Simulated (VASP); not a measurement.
A run of VASP 6.6.1:

Contents of POSCAR:

```
ThB
1.0
    0.0000000000      2.7497585779      2.7497585779
    2.7497585779      0.0000000000      2.7497585779
    2.7497585779      2.7497585779      0.0000000000
Th B
1 1
Direct
    0.5000000000      0.5000000000      0.5000000000
    0.0000000000      0.0000000000      0.0000000000
```

INCAR.step1

```
SYSTEM = ThB
  PREC = Accurate
  ENCUT = 520
  EDIFF = 1E-7
  ISMEAR = 0
  SIGMA = 0.05
  LREAL = .False.
  LASPH = .True.
  NELM = 60
  ALGO = Normal
  ISIF = 2
  LWAVE = .False.
  LCHARG = .True.
  LMAXMIX = 6
  GGA = PE
  NBANDS = 14
```

File KPOINTS.step1:

```
Automatic mesh
0
Gamma
  10 10 10
  0 0 0
```

The input INCAR.step2:

```
SYSTEM = ThB
  PREC = Accurate
  ENCUT = 520
  EDIFF = 1E-7
  ISMEAR = -5
  SIGMA = 0.05
  LREAL = .False.
  LASPH = .True.
  NELM = 60
  ALGO = Normal
  ISIF = 2
  LWAVE = .False.
  LCHARG = .False.
  LMAXMIX = 6
  GGA = PE
  LORBIT = 11
  NBANDS = 14
  NEDOS = 2001
  ICHARG = 11
```

File KPOINTS.step2:

```
Automatic mesh
0
Gamma
  15 15 15
  0 0 0
```

Potentials or basis: VASP PAW PBE potentials, release 64 (Th, B).

Launch:

```bash
$ cat potpaw_PBE.64/Th/POTCAR potpaw_PBE.64/B/POTCAR > POTCAR
$ cp INCAR.step1 INCAR
$ cp KPOINTS.step1 KPOINTS
$ mpirun -np 1 vasp_std > vasp.out
$ cp INCAR.step2 INCAR
$ cp KPOINTS.step2 KPOINTS
$ mpirun -np 1 vasp_std > vasp.out
```

Hardware: 1 thread of Intel(R) Xeon(R) Platinum 8559C (Emerald Rapids), with other jobs on the host.

Question: How long does it take, and how much memory?

Answer: It took 49 s on 1 thread of Intel(R) Xeon(R) Platinum 8559C (Emerald Rapids) (shared host), peak memory 0.23 GiB. Counts: k points 120.
